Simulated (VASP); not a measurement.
# SnSeO in VASP: notebook

Runs on SnSeO. Level: HSE06. Tasks: single point.

Program: VASP 6.6.1. These are calculated values, not measurements. Logs are shortened: lines on timing, memory, paths and dates and some standing lists are left out, and cuts for length are marked.

### Step 1. The cell of the first run

The cell holds a slab with vacuum, 3 atoms: a = 3.517 Å, b = 3.517 Å, c = 29.299 Å, α = 90.00°, β = 90.00°, γ = 120.00°.

### Step 2. Single point, HSE06

The input, POSCAR:

```
SnSeO
1.0
    3.5168885077      0.0000000000      0.0000000000
   -1.7584442539      3.0457147900      0.0000000000
    0.0000000000      0.0000000000     29.2993396888
Sn O Se
1 1 1
Direct
    0.0000000000      0.0000000000      0.3157927482
    0.3333333333      0.6666666667      0.3461962898
    0.6666666667      0.3333333333      0.2595334361
```

The input, INCAR.step1:

```
  PREC = Accurate
  ENCUT = 520
  EDIFF = 1E-5
  ISMEAR = -1
  SIGMA = 0.02
  LREAL = False
  LASPH = True
  NELM = 80
  ALGO = Normal
  ISIF = 2
  LWAVE = True
  LCHARG = False
  LDIPOL = True
  IDIPOL = 3
  DIPOL = 0.5 0.5 0.307
  GGA = PE
  NBANDS = 20
  KPAR = 2
```

The input, INCAR.step2:

```
  PREC = Accurate
  ENCUT = 520
  EDIFF = 1E-6
  ISMEAR = -1
  SIGMA = 0.02
  LREAL = False
  LASPH = True
  NELM = 80
  ALGO = Normal
  ISIF = 2
  LWAVE = False
  LCHARG = False
  LDIPOL = True
  IDIPOL = 3
  DIPOL = 0.5 0.5 0.307
  GGA = PE
  LHFCALC = True
  HFSCREEN = 0.2079
  PRECFOCK = Normal
  ISTART = 1
  NBANDS = 20
  KPAR = 2
```

The input, KPOINTS:

```
regular mesh
0
Gamma
  6 6 1
```

Potentials or basis: VASP PAW PBE potentials, release 64 (Sn_d, O, Se).

Run with:

```bash
$ cat potpaw_PBE.64/Sn_d/POTCAR potpaw_PBE.64/O/POTCAR potpaw_PBE.64/Se/POTCAR > POTCAR
$ cp INCAR.step1 INCAR
$ mpirun -np 2 vasp_std > vasp.out
$ cp INCAR.step2 INCAR
$ mpirun -np 2 vasp_std > vasp.out
```

OUTCAR:

```text
PREC = Accurate
   ENCUT = 520
   EDIFF = 1E-6
   ISMEAR = -1
   LREAL = False
   LASPH = True
   NELM = 80
   ISIF = 2
   GGA = PE
   LHFCALC = True
   HFSCREEN = 0.2079
   PRECFOCK = Normal
   ISTART = 1

 ion  position               nearest neighbor table
   1  0.000  0.000  0.316-   2 2.22   2 2.22   2 2.22   3 2.62   3 2.62   3 2.62
   2  0.333  0.667  0.346-   1 2.22   1 2.22   1 2.22
   3  0.667  0.333  0.260-   1 2.62   1 2.62   1 2.62

  LATTYP: Found a hexagonal cell.
 ALAT       =     3.5168885077
 C/A-ratio  =     8.3310402433

  Lattice vectors:

 A1 = (   3.5168885077,   0.0000000000,   0.0000000000)
 A2 = (  -1.7584442539,   3.0457147900,   0.0000000000)
 A3 = (   0.0000000000,   0.0000000000,  29.2993396888)

Analysis of symmetry for initial positions (statically):
=====================================================================
 Subroutine PRICEL returns:
 Original cell was already a primitive cell.

 Routine SETGRP: Setting up the symmetry group for a
 hexagonal supercell.

 Subroutine GETGRP returns: Found  6 space group operations
 (whereof  6 operations were pure point group operations)
 out of a pool of 24 trial point group operations.

The static configuration has the point symmetry C_3v.

Analysis of symmetry for dynamics (positions and initial velocities):
=====================================================================
 Subroutine PRICEL returns:
 Original cell was already a primitive cell.

 Routine SETGRP: Setting up the symmetry group for a
 hexagonal supercell.

 Subroutine GETGRP returns: Found  6 space group operations
 (whereof  6 operations were pure point group operations)
 out of a pool of 24 trial point group operations.

The dynamic configuration has the point symmetry C_3v.

 Subroutine INISYM returns: Found  6 space group operations
 (whereof  6 operations are pure point group operations),
 and found     1 'primitive' translations

----------------------------------------------------------------------------------------

                                     Primitive cell

  volume of cell :     313.8381

  direct lattice vectors                    reciprocal lattice vectors
     3.516888508  0.000000000  0.000000000     0.284342252  0.164165076  0.000000000
    -1.758444254  3.045714790  0.000000000     0.000000000  0.328330152  0.000000000
     0.000000000  0.000000000 29.299339689     0.000000000  0.000000000  0.034130462

  length of vectors
     3.516888508  3.516888508 29.299339689     0.328330152  0.328330152  0.034130462

  position of ions in fractional coordinates (direct lattice)
     0.000000000  0.000000000  0.315792748
     0.333333333  0.666666667  0.346196290
     0.666666667  0.333333333  0.259533436

  ion indices of the primitive-cell ions
   primitive index   ion index
                 1           1
                 2           2
                 3           3

----------------------------------------------------------------------------------------

 KPOINTS: regular mesh

Automatic generation of k-mesh.
 Grid dimensions read from file:
 generate k-points for:    6    6    1

 Generating k-lattice:

  Cartesian coordinates                     Fractional coordinates (reciprocal lattice)
     0.047390375  0.027360846  0.000000000     0.166666667  0.000000000  0.000000000
     0.000000000  0.054721692  0.000000000     0.000000000  0.166666667  0.000000000
     0.000000000  0.000000000  0.034130462     0.000000000  0.000000000  1.000000000

  Length of vectors
     0.054721692  0.054721692  0.034130462

  Shift w.r.t. Gamma in fractional coordinates (k-lattice)
     0.000000000  0.000000000  0.000000000

 Subroutine IBZKPT returns following result:
 ===========================================

 Found      7 irreducible k-points:

 Following reciprocal coordinates:
            Coordinates               Weight
  0.000000  0.000000  0.000000      1.000000
  0.166667  0.000000  0.000000      6.000000
  0.333333 -0.000000  0.000000      6.000000
  0.500000  0.000000  0.000000      3.000000
  0.166667  0.166667  0.000000      6.000000
  0.333333  0.166667  0.000000     12.000000
  0.333333  0.333333  0.000000      2.000000
   k-points           NKPTS =      7   k-points in BZ     NKDIM =     36   number of bands    NBANDS=     20
   number of dos      NEDOS =    301   number of ions     NIONS =      3
   total plane-waves  NPLWV = 175616
   dimension x,y,z NGX =    28 NGY =   28 NGZ =  224
   dimension x,y,z NGXF=    56 NGYF=   56 NGZF=  448
   ions per type =               1   1   1
   NGX,Y,Z   is equivalent  to a cutoff of  13.24, 13.24, 12.71 a.u.
   NGXF,Y,Z  is equivalent  to a cutoff of  26.47, 26.47, 25.42 a.u.
 SYSTEM =  unknown system
   PREC   = accura    normal or accurate (medium, high low for compatibility)
   ISTART =      1    job   : 0-new  1-cont  2-samecut
   ICHARG =      0    charge: 1-file 2-atom 10-const
   ISPIN  =      1    spin polarized calculation?
   LNONCOLLINEAR =      F non collinear calculations
   LSORBIT =      F    spin-orbit coupling
   LASPH  =      T    aspherical Exc in radial PAW
   ENCUT  =  520.0 eV  38.22 Ry    6.18 a.u.   6.54  6.54 54.48*2*pi/ulx,y,z
   NELM   =     80;   NELMIN=  2; NELMDL=  0     # of ELM steps
   EDIFF  = 0.1E-05   stopping-criterion for ELM
   LREAL  =      F    real-space projection
   EDIFFG = 0.1E-04   stopping-criterion for IOM
   NSW    =      0    number of steps for IOM
   IBRION =     -1    ionic relax: 0-MD 1-quasi-New 2-CG
   NFREE  =      0    steps in history (QN), initial steepest desc. (CG)
   ISIF   =      2    stress and relaxation
   ISYM   =      3    0-nonsym 1-usesym 2-fastsym
   POTIM  = 0.5000    time-step for ionic-motion
   TEBEG  =    0.0;   TEEND  =   0.0 temperature during run
   PSTRESS=    0.0 pullay stress
   NELECT =      26.0000    total number of electrons
   NUPDOWN=      -1.0000    fix difference up-down
   EMIN   =  10.00;   EMAX   =-10.00  energy-range for DOS
   EFERMI =   0.00;   METHOD = LEGACY
   ISMEAR =    -1;   SIGMA  =   0.02  broadening in eV -4-tet -1-fermi 0-gaus
   EFERMI_NEDOS =   21; number of points for ismear=-14 and -15
   IALGO  =     38    algorithm
   IMIX   =      1    mixing-type and parameters
     AMIX     =   0.40;   BMIX     =  1.00
     AMIX_MAG =   1.60;   BMIX_MAG =  1.00
  volume/ion in A,a.u.               =     104.61       705.96
  Fermi-wavevector in a.u.,A,eV,Ry     =   0.713670  1.348641  6.929784  0.509325
  Thomas-Fermi vector in A             =   1.801369
   LORBIT       =      0    0 simple, 1 ext, 2 COOP (PROOUT), +10 PAW based schemes
   GGA     = PE    functional components
   LHFCALC =     T    Hartree Fock is set to
   PRECFOCK=normal    Normal, Fast or Accurate (Low or Medium for compatibility)
   ENCUT4O =  -1.0   cutoff for four orbital integrals eV
   NKREDX  =     1    reduce k-point grid by
   NKREDY  =     1    reduce k-point grid by
   NKREDZ  =     1    reduce k-point grid by
   AEXX    =    0.2500 exact exchange contribution
   HFSCREEN=    0.2079 screening length (either q_TF or 0.3 A-1)
   HFSCREENC=   0.2079 screening length for correlation (either q_TF or 0.3 A-1)
   ENCUTFOCK=  -1.0 apply spherical cutoff to Coloumb kernel
   IVDW    =     0    specifies the selected vdW correction
   LEPSILON=     F    determine dielectric tensor
   LRPA    =     F    only Hartree local field effects (RPA)
 non-spin polarized calculation
  energy-cutoff  :      520.00
  volume of cell :      313.84
 maximum number of plane-waves:      8569
 NGX is ok and might be reduce to    28
  NGX = 20; NGY = 20; NGZ =168

 number of electron      26.0000002 magnetization

 dipolmoment           0.000000      0.000000      0.021092 electrons x Angstroem

 Free energy of the ion-electron system (eV)
  ---------------------------------------------------
  ext. energy  EPLUGINS =         0.00000000
  ---------------------------------------------------
  free energy    TOTEN  =       -17.86950894 eV

  energy without entropy =      -17.86950889  energy(sigma->0) =      -17.86950891

 E-fermi :  -3.5686     XC(G=0):  -1.9181

 val. band max:       -3.8490926325   @ k =   0.0000   0.0000   0.0000
 cond. band min:      -3.3020123930   @ k =   0.0000   0.0000   0.0000
 fundamental gap:      0.5470802395
 Fermi energy:        -3.5686111380

 k-point     1 :       0.0000    0.0000    0.0000
  band No.  band energies     occupation
      1     -28.0173      2.00000
      2     -27.9571      2.00000
      3     -27.9571      2.00000
      4     -27.8612      2.00000
      5     -27.8612      2.00000
      6     -24.7732      2.00000
[... 12 lines left out ...]
     19       2.2967      0.00000
     20       2.8483      0.00000

 k-point     2 :       0.1667    0.0000    0.0000
  band No.  band energies     occupation
      1     -28.0754      2.00000
      2     -27.9460      2.00000
      3     -27.9424      2.00000
      4     -27.8704      2.00000
      5     -27.8511      2.00000
      6     -24.5774      2.00000
[... 12 lines left out ...]
     19       2.7047      0.00000
     20       3.2018      0.00000

 k-point     3 :       0.3333   -0.0000    0.0000
  band No.  band energies     occupation
      1     -28.2064      2.00000
      2     -27.9317      2.00000
      3     -27.9226      2.00000
      4     -27.8675      2.00000
      5     -27.8117      2.00000
      6     -24.1544      2.00000
[... 12 lines left out ...]
     19       3.9288      0.00000
     20       3.9947      0.00000

 k-point     4 :       0.5000    0.0000    0.0000
  band No.  band energies     occupation
      1     -28.2693      2.00000
      2     -27.9321      2.00000
      3     -27.9259      2.00000
      4     -27.8507      2.00000
      5     -27.7857      2.00000
      6     -23.9226      2.00000
[... 12 lines left out ...]
     19       4.9964      0.00000
     20       5.5510      0.00000

 k-point     5 :       0.1667    0.1667    0.0000
  band No.  band energies     occupation
      1     -28.1578      2.00000
      2     -27.9549      2.00000
      3     -27.9124      2.00000
      4     -27.8792      2.00000
      5     -27.8249      2.00000
      6     -24.2622      2.00000
[... 12 lines left out ...]
     19       3.5326      0.00000
     20       3.8702      0.00000

 k-point     6 :       0.3333    0.1667    0.0000
  band No.  band energies     occupation
      1     -28.2324      2.00000
      2     -27.9633      2.00000
      3     -27.9057      2.00000
      4     -27.8631      2.00000
      5     -27.8070      2.00000
      6     -23.9135      2.00000
[... 12 lines left out ...]
     19       4.6808      0.00000
     20       4.9760      0.00000

 k-point     7 :       0.3333    0.3333    0.0000
  band No.  band energies     occupation
      1     -28.2195      2.00000
      2     -27.9987      2.00000
      3     -27.8758      2.00000
      4     -27.8643      2.00000
      5     -27.8336      2.00000
      6     -23.7807      2.00000
[... 12 lines left out ...]
     19       6.1630      0.00000
     20       6.4796      0.00000

------------------------ aborting loop because EDIFF is reached ----------------------------------------

 vacuum level on the upper side and lower side of the slab       (xc-potential included)        -0.019        -0.340

  FORCE on cell =-STRESS in cart. coord.  units (eV):
  Direction    XX          YY          ZZ          XY          YZ          ZX
  --------------------------------------------------------------------------------------
  -------------------------------------------------------------------------------------
  Total       -0.4495202     -0.4495202     -0.3789633      0.0000000     -0.0000000      0.0000000
  in kB       -2.2948490     -2.2948490     -1.9346484      0.0000000     -0.0000000      0.0000000
  external PRESSURE =      -2.1747822 kB  Pullay stress =       0.0000000 kB

 VOLUME and BASIS-vectors are now :
 -----------------------------------------------------------------------------
  energy-cutoff  :      520.00
  volume of cell :      313.84
      direct lattice vectors                 reciprocal lattice vectors
     3.516888508  0.000000000  0.000000000     0.284342252  0.164165076  0.000000000
    -1.758444254  3.045714790  0.000000000     0.000000000  0.328330152  0.000000000
     0.000000000  0.000000000 29.299339689     0.000000000  0.000000000  0.034130462

 POSITION                                       TOTAL-FORCE (eV/Angst)
 -----------------------------------------------------------------------------------
      0.00000      0.00000      9.25252        -0.000000      0.000000     -0.094871
     -0.00000      2.03048     10.14332        -0.000000      0.000000     -0.088826
      1.75844      1.01524      7.60416         0.000000      0.000000      0.183697
 -----------------------------------------------------------------------------------
    total drift:                               -0.000000     -0.000001     -0.001313

  FREE ENERGIE OF THE ION-ELECTRON SYSTEM (eV)
  ---------------------------------------------------
  free  energy   TOTEN  =       -17.8695089414 eV

  energy  without entropy=      -17.8695088884  energy(sigma->0) =      -17.86950891

 vacuum level on the upper side and lower side of the slab         1.972         1.647
```

Wall time 14 min (2 MPI ranks of Intel Xeon 6975P-C (Granite Rapids), shared host); peak memory 0.6 GiB.

Results:

```yaml
Free_energy: -17.8695 eV
Largest_force: 0.184 eV/Å
Band_gap_on_the_k_mesh: 0.55 eV
```

Forces on the atoms (eV/Å):
```
Sn   0.000  0.000 -0.095
O    0.000  0.000 -0.089
Se   0.000  0.000  0.184
```

Levels at points of the mesh, in eV from the valence-band top:
```
           k point  band 10  band 11  band 12  band 13  band 14  band 15  band 16  band 17
(0.00, 0.00, 0.00)    -4.06    -2.98     0.00     0.00     0.55     4.79     5.49     5.63
(0.50, 0.00, 0.00)    -5.10    -3.78    -2.07    -1.06     1.54     5.00     6.65     7.18
```

Caveat: the PAW data sets were made with another functional, which shifts forces and pressure a little; spin-orbit coupling is left out, which moves the levels of the heavy elements.

(Continued in part 2 of 2.)
